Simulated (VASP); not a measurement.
Wanted: the native input for a VASP 6.6.1 run.

```
Task                   : single point
Functional             : PBE
Potentials or basis    : VASP PAW PBE potentials, release 64 (Zr_sv)
Cutoff                 : 500 eV
k mesh                 : 14 × 14 × 14
Occupations            : gaussian, width 0.1 eV
Spin                   : no spin polarisation
Dipole correction      : no
Further INCAR settings : ALGO = Normal; EDIFF = 1e-06; NBANDS = 12
```

The structure of Zr lies in POSCAR:

```
Zr
1.0
    0.0000000000      2.2633426191      2.2633426191
    2.2633426191      0.0000000000      2.2633426191
    2.2633426191      2.2633426191      0.0000000000
Zr
1
Direct
    0.0000000000      0.0000000000      0.0000000000
```

One way to write it, as run:

INCAR

```
SYSTEM = Zr
PREC = Accurate
ENCUT = 500
EDIFF = 1E-6
ISMEAR = 0
SIGMA = 0.1
LREAL = .False.
LASPH = .True.
NELM = 120
ALGO = Normal
ISIF = 2
LWAVE = .False.
LCHARG = .True.
GGA = PE
LELF = .True.
LVHAR = .True.
NBANDS = 12
GGA_COMPAT = .False.
```

KPOINTS

```
Automatic mesh
0
Gamma
  14 14 14
  0 0 0
```

Potentials or basis: VASP PAW PBE potentials, release 64 (Zr_sv).

Launch:

```sh
$ cat potpaw_PBE.64/Zr_sv/POTCAR > POTCAR
$ mpirun -np 1 vasp_std > vasp.out
```

It gave:

* Pressure: 0.1 GPa
* Band gap on the k mesh: zero (band 6 reaches 9.91 eV, above the bottom of band 7 at 8.31 eV)

Run time: 27 s on 1 thread of AMD EPYC 7R43 64-Core Processor (Zen 3), with other jobs on the host, peak memory 0.12 GiB.
